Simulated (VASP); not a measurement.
Set up this calculation in VASP 6.6.1, as the native input.

```
Task                   : single point
Functional             : PBE
Potentials or basis    : VASP PAW PBE potentials, release 64 (C, Mg)
Cutoff                 : 600 eV
k mesh                 : 6 × 6 × 6
Occupations            : tetrahedron
Spin                   : no spin polarisation
Dipole correction      : no
Further INCAR settings : ALGO = Normal; EDIFF = 1e-06; NBANDS = 11
```

The structure of Mg2C lies in POSCAR:

```
Mg2C
1.0
    0.0000000000      2.7109426181      2.7109426181
    2.7109426181      0.0000000000      2.7109426181
    2.7109426181      2.7109426181      0.0000000000
C Mg
1 2
Direct
    0.0000000000      0.0000000000      0.0000000000
    0.2500000000      0.2500000000      0.2500000000
    0.7500000000      0.7500000000      0.7500000000
```

One way to write it, as run:

INCAR

```
SYSTEM = Mg2C
PREC     = Accurate       ! precision mode
ENCUT    = 600            ! plane-wave cutoff, eV
EDIFF    = 1E-6           ! SCF threshold, eV
ISMEAR   = -5             ! smearing method
SIGMA    = 0.1            ! smearing width, eV
LREAL    = .False.        ! projectors in reciprocal space
LASPH    = .True.         ! aspherical terms in the spheres
NELM     = 120            ! most SCF steps
ALGO     = Normal         ! electronic algorithm
ISIF     = 2              ! what is computed and relaxed
LWAVE    = .False.        ! write WAVECAR
LCHARG   = .False.        ! write CHGCAR
GGA      = PE             ! functional
NBANDS   = 11             ! bands
GGA_COMPAT= .False.
```

KPOINTS

```
Automatic mesh
0
Gamma
  6 6 6
  0 0 0
```

Potentials or basis: VASP PAW PBE potentials, release 64 (C, Mg).

Command:

```bash
$ cat potpaw_PBE.64/C/POTCAR potpaw_PBE.64/Mg/POTCAR > POTCAR
$ mpirun -np 1 vasp_std > vasp.out
```

It gave:

The pressure is 1.7 GPa. The band gap on the k mesh is 0.73 eV (least direct gap 1.49 eV).

Caveat: the structure was generated, so it needn't be the stable form of Mg2C; semilocal functionals underestimate gaps, and a narrow one can read as zero.

It took 12 s on 1 thread of Intel Xeon 8481C, on a shared host, peak memory 0.17 GiB.
